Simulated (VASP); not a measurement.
Input of a VASP 6.6.1 run:

File POSCAR:

```
Au
1.0
    0.0000000000      2.0483322345      2.0483322345
    2.0483322345      0.0000000000      2.0483322345
    2.0483322345      2.0483322345      0.0000000000
Au
1
Direct
    0.0000000000      0.0000000000      0.0000000000
```

INCAR.step1

```
ALGO     = Normal         # electronic algorithm
EDIFF    = 1E-5           # SCF threshold, eV
ENCUT    = 550            # plane-wave cutoff, eV
GGA      = PE             # functional
GGA_COMPAT= False        
ISMEAR   = -1             # smearing method
LASPH    = True           # aspherical terms in the spheres
LCHARG   = False          # write CHGCAR
LREAL    = False          # projectors in reciprocal space
LWAVE    = True           # write WAVECAR
NBANDS   = 12             # bands
NELM     = 120            # most SCF steps
PREC     = Accurate       # precision mode
SIGMA    = 0.0994         # smearing width, eV
```

Contents of INCAR.step2:

```
ALGO     = Normal         # electronic algorithm
EDIFF    = 1E-6           # SCF threshold, eV
ENCUT    = 550            # plane-wave cutoff, eV
GGA_COMPAT= False        
ISIF     = 2              # what is computed and relaxed
ISMEAR   = -1             # smearing method
ISTART   = 1            
IVDW     = 12             # dispersion correction
LASPH    = True           # aspherical terms in the spheres
LCHARG   = False          # write CHGCAR
LMIXTAU  = True         
LREAL    = False          # projectors in reciprocal space
LWAVE    = False          # write WAVECAR
METAGGA  = R2SCAN         # meta-GGA
NBANDS   = 12             # bands
NELM     = 120            # most SCF steps
PREC     = Accurate       # precision mode
SIGMA    = 0.0994         # smearing width, eV
VDW_A1   = 0.49484001   
VDW_A2   = 5.73083694   
VDW_S6   = 1.0          
VDW_S8   = 0.78981345
```

KPOINTS

```
k-points
0
Gamma
  7 7 7
```

Potentials or basis: VASP PAW PBE potentials, release 64 (Au).

Run with:

```sh
$ cat potpaw_PBE.64/Au/POTCAR > POTCAR
$ cp INCAR.step1 INCAR
$ mpirun -np 1 vasp_std > vasp.out
$ cp INCAR.step2 INCAR
$ mpirun -np 1 vasp_std > vasp.out
```

Problem. Estimate the dispersion energy per atom.

Solution. -0.313 eV.

Problem. Predict the pressure.

Solution. 0.3 GPa.

Problem. Estimate the band gap on the k mesh.

Solution. Zero (an odd number of electrons rules out a gap without spin polarisation).

Caveat: the k points lie up to 0.38 Å⁻¹ apart, too coarse for converged energies and pressures of a metal; the PAW data sets were made with another functional, which shifts forces and pressure a little; spin-orbit coupling is left out, which moves the levels of the heavy elements.

The r2SCAN+D3(BJ) single point behind this took 20 s (wall time) on one MPI rank of Intel Xeon 8481C. The host was shared, so the time is rough.
